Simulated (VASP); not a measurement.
Write the native input for VASP 6.6.1 that does the following.

```yaml
Task: single point
Functional: LDA
Potentials_or_basis: VASP PAW LDA potentials, release 64 (H, Cl)
Cutoff: 520 eV
k_mesh: 16 × 16 × 16
Occupations: gaussian, width 0.15 eV
Spin: no spin polarisation
Dipole_correction: no
Further_INCAR_settings: ALGO = Normal; EDIFF = 1e-06; NBANDS = 11
```

The structure of HCl lies in POSCAR:

```
HCl
1.0
    0.0000000000      2.6006250000      2.8743750000
    2.6006250000      0.0000000000      2.8743750000
    2.6006250000      2.6006250000      0.0000000000
H Cl
1 1
Direct
    0.0000000000      0.0000000000      0.0000000000
    0.5000000000      0.5000000000      0.5000000000
```

This cell differs from its parent crystal: strain -0.050 along x and y, +0.050 along z.

These files were run (other wordings do the same):

INCAR

```
PREC = Accurate ; ENCUT = 520
EDIFF = 1E-6 ; ISMEAR = 0
SIGMA = 0.15 ; LREAL = False
LASPH = True ; NELM = 80
ALGO = Normal ; ISIF = 2
LWAVE = False ; LCHARG = False
GGA = CA ; NBANDS = 11
```

KPOINTS

```
regular mesh
0
Gamma
  16 16 16
```

Potentials or basis: VASP PAW LDA potentials, release 64 (H, Cl).

Command:

```console
$ cat potpaw_LDA.64/H/POTCAR potpaw_LDA.64/Cl/POTCAR > POTCAR
$ mpirun -np 1 vasp_std > vasp.out
```

It gave:

* Pressure: -11.8 GPa
* Band gap on the k mesh: zero (bands 4 and 5 overlap by 0.18 eV)

Caveat: the cell differs from its parent crystal (strain -0.050 along x and y, +0.050 along z); the stress differs along the axes, from -14 to -7 GPa; the nearest neighbours stand farther apart than a usual bond; semilocal functionals underestimate gaps, and a narrow one can read as zero.

Run time: 58 s on 1 thread of Intel(R) Xeon(R) 6975P-C (Granite Rapids), on a shared host, peak memory 0.24 GiB.
